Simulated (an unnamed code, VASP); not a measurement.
**One calculation of WC, two programs**

```
CELL_PARAMETERS angstrom
2.90050 0.00000 0.00000
-1.45025 2.51191 0.00000
0.00000 0.00000 2.82900
ATOMIC_POSITIONS crystal
W 0.82696 0.87332 0.00000
C 0.66667 0.33333 0.50000
```

Alike in both runs: task single point; functional PBE; k mesh 18 × 18 × 16; occupations gaussian, width 0.15 eV; no spin polarisation.

```csv
,VASP,unnamed code
version,VASP 6.6.1,unnamed code
potentials or method,"VASP PAW PBE potentials, release 64 (W_sv, C)","scalar-relativistic, plane waves, PAW"
plane-wave cutoff (eV),520,420
valence electrons in the cell,18,18
```

The unnamed code gave:

```
gap on the k mesh at the Fermi level (eV) : none
rms of the force components (eV/Å)        : 2.754
```

What did VASP give for the same quantities?

gap on the k mesh at the Fermi level (eV): none; rms of the force components (eV/Å): 2.766.

Atom by atom the forces differ by 0.015 eV/Å (rms over components). A gap of «none» marks a metal or a gap that the smearing closes. With one functional, cell and mesh, what is left measures potentials, basis and numerics.

Neither program's run includes spin-orbit coupling.

Run times:

- unnamed code: 34 s of wall time on 1 thread of an Intel Xeon Platinum 8488C (Sapphire Rapids), started by `dft run input.yaml --threads 1 --pin off --max-ram 2560MiB --backend cpu --events-out ev --progress --plain --runs-dir out`.

Each run was timed once on a host shared with other jobs, which can slow it. A run may also have computed things that aren't shown. The unnamed code was a development build.
